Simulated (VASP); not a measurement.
Input of a VASP 6.6.1 run:

Contents of INCAR:

```
ALGO = Normal
EDIFF = 1E-6
EDIFFG = -0.08
ENCUT = 600
GGA = PE
IBRION = 2
ISIF = 3
ISMEAR = 0
LASPH = T
LCHARG = F
LREAL = F
LWAVE = F
NELM = 80
NSW = 36
PREC = Accurate
SIGMA = 0.2
```

The input KPOINTS:

```
k-points
0
Gamma
  5 5 2
```

POSCAR

```
GaAs2
1.0
    4.0000000000      0.0000000000      0.0000000000
   -2.0000000000      3.4641016200      0.0000000000
    0.0000000000      0.0000000000      8.9000000000
Ga As
2 4
Direct
    0.3333333300      0.6666666700      0.1300000000
    0.6666666700      0.3333333300      0.8700000000
    0.6666666700      0.3333333300      0.5700000000
    0.3333333300      0.6666666700      0.4300000000
    0.6666666700      0.3333333300      0.1700000000
    0.3333333300      0.6666666700      0.8300000000
```

Potentials or basis: VASP PAW PBE potentials, release 64 (Ga_d, As).

Command:

```bash
$ cat potpaw_PBE.64/Ga_d/POTCAR potpaw_PBE.64/As/POTCAR > POTCAR
$ mpirun -np 1 vasp_std > vasp.out
```

Question: Estimate the relaxed volume.

Answer: 24.74 Å³/atom.

Question: Predict the band gap on the k mesh.

Answer: Zero (bands 23 and 24 overlap by 0.03 eV).

Question: Estimate the relaxed cell.

Answer: a = 3.957 Å, b = 3.957 Å, c = 10.950 Å, α = 90.00°, β = 90.00°, γ = 120.00°.

Forces on the atoms (eV/Å):
```
Ga   0.000  0.000  0.050
Ga   0.000  0.000 -0.050
As   0.000  0.000 -0.011
As   0.000  0.000  0.011
As   0.000  0.000 -0.076
As   0.000  0.000  0.076
```

Caveat: the k points lie up to 0.37 Å⁻¹ apart in the final cell; the volume moved by over 15 % at a fixed basis, so the end points are rough; semilocal functionals underestimate gaps, and a narrow one can read as zero; this functional lacks dispersion, which binds layers or chains, so the pressure and a relaxed spacing across them are unreliable; the relaxation stopped at a loose force limit of 0.08 eV/Å, so its end isn't a converged minimum.

Cost: the PBE cell relaxation behind this (6 atoms in its input) took 11 min of wall time on one MPI rank of Intel Xeon Platinum 8375C (Ice Lake). The host was shared, so the time is rough.
